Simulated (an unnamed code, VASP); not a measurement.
## La in VASP and in the unnamed code

File INCAR:

```
SYSTEM = La
PREC = Accurate
ENCUT = 520
EDIFF = 1E-6
ISMEAR = -1
SIGMA = 0.1
LREAL = .False.
LASPH = .True.
NELM = 60
ALGO = Normal
ISIF = 2
LWAVE = .False.
LCHARG = .True.
LDIPOL = .True.
IDIPOL = 3
DIPOL = 0.5 0.5 0.500
GGA = PE
LELF = .True.
LVHAR = .True.
LVACPOTAV = .True.
NBANDS = 30
```

File KPOINTS:

```
regular mesh
0
Gamma
  11 7 1
  0 0 0
```

File POSCAR:

```
La
1.0
    3.7797227908      0.0000000000      0.0000000000
    0.0000000000      6.1030882614      0.0000000000
    0.0000000000      0.0000000000     20.3644000000
La
4
Direct
    0.0000000000      0.7500000000      0.3928412343
    0.5000000000      0.2500000000      0.4464206170
    0.5000000000      0.7500000000      0.5535793830
    0.0000000000      0.2500000000      0.6071587657
```

Input for the unnamed code:

```yaml
crystal:
  lattice:
    - [3.7797227908, 0.0, 0.0]
    - [0.0, 6.1030882614, 0.0]
    - [0.0, 0.0, 20.3644]
  atoms:
    - { symbol: La, position: [0.0, 0.75, 0.3928412343] }
    - { symbol: La, position: [0.5, 0.25, 0.446420617] }
    - { symbol: La, position: [0.5, 0.75, 0.553579383] }
    - { symbol: La, position: [0.0, 0.25, 0.6071587657] }
kpoints:
  mp_grid: { grid: [11, 7, 1] }
scf:
  occupations: { method: fermi_dirac, width: 0.1 }
hamiltonian:
  xc: pbe
  pseudopotentials: { kind: paw }
output:
  forces: true
  stress: true
  eigenvalues: true
  populations: true
efield:
  axis: 3
  amplitude: 0
  dipole_correction: true
```

Alike in both runs: task single point; functional PBE; k mesh 11 × 7 × 1; occupations fermi-dirac, width 0.1 eV; no spin polarisation.

|  | VASP | unnamed code |
| --- | --- | --- |
| version | VASP 6.6.1 | unnamed code |
| potentials or method | VASP PAW PBE potentials, release 64 (La) | PAW with the unnamed code's default frozen-core files, scalar-relativistic |
| plane-wave cutoff (eV) | 520 | 420 |
| valence electrons in the cell | 44 | 44 |

```csv
,VASP,unnamed code,unnamed code less VASP
rms of the force components (eV/Å),0.143,0.146,+0.0028
```

Atom by atom the forces differ by 0.003 eV/Å (rms over components).

Neither program's run includes spin-orbit coupling.

How long it took:

- unnamed code: 32 s of wall time on 2 threads of an Arm Neoverse V2, started by `dft run input.yaml --threads 2 --pin off --max-ram 4096MiB --backend cpu --events-out ev --progress --plain --runs-dir out`.

Each time is that of a single run on a host shared with other jobs, which can slow it. A time includes anything else that the run computed. The unnamed code was a development build.
